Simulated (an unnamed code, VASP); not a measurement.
ZnF2 in VASP and in the unnamed code

INCAR

```
SYSTEM = ZnF2
  PREC = Accurate
  ENCUT = 600
  EDIFF = 1E-6
  ISMEAR = 0
  SIGMA = 0.01
  LREAL = .False.
  LASPH = .True.
  NELM = 120
  ALGO = Normal
  ISIF = 2
  LWAVE = .False.
  LCHARG = .False.
  GGA = PE
  NBANDS = 20
  GGA_COMPAT = .False.
```

KPOINTS

```
Automatic mesh
0
Gamma
  8 8 8
  0 0 0
```

Contents of POSCAR:

```
ZnF2
1.0
    0.0000000000      2.2975864726      2.2975864726
    2.2975864726      0.0000000000      2.2975864726
    2.2975864726      2.2975864726      0.0000000000
Zn F
1 2
Direct
    0.0000000000      0.0000000000      0.0000000000
    0.2500000000      0.2500000000      0.2500000000
    0.7500000000      0.7500000000      0.7500000000
```

Input for the unnamed code:

```yaml
crystal:
  lattice:
    - [0.0, 2.2975864726, 2.2975864726]
    - [2.2975864726, 0.0, 2.2975864726]
    - [2.2975864726, 2.2975864726, 0.0]
  atoms:
    - { symbol: Zn, position: [0.0, 0.0, 0.0] }
    - { symbol: F, position: [0.25, 0.25, 0.25] }
    - { symbol: F, position: [0.75, 0.75, 0.75] }
scf:
  occupations: { method: fixed }
output:
  forces: true
  stress: true
  eigenvalues: true
hamiltonian:
  xc: pbe
basis:
  ecutwfc: 560
kpoints:
  mp_grid: { grid: [8, 8, 8] }
```

Alike in both runs: task single point; functional PBE; k mesh 8 × 8 × 8; no spin polarisation.

|  | VASP | unnamed code |
| --- | --- | --- |
| version | VASP 6.6.1 | unnamed code |
| potentials or method | VASP PAW PBE potentials, release 64 (Zn, F), cutoff 600 eV | scalar-relativistic, plane waves, PAW |
| occupations | gaussian, width 0.01 eV | fixed |
| valence electrons in the cell | 26 | 26 |

```csv
,VASP,unnamed code,unnamed code less VASP
gap on the k mesh at the Fermi level (eV),4.79,4.87,+0.083
least direct gap on the mesh (eV),5.17,5.29,+0.124
```

Cost of the runs:

- unnamed code: 1 s of wall time on 1 thread of an Intel Xeon at 2.3 GHz, started by `dft run input.yaml --threads 1 --pin off --max-ram 2867MiB --backend cpu --events-out ev --progress --plain --runs-dir out`.

Each run was timed once on a shared host, so it is rough. A run may also have computed things that aren't shown. The unnamed code was a development build. These times show the scale of the cost.
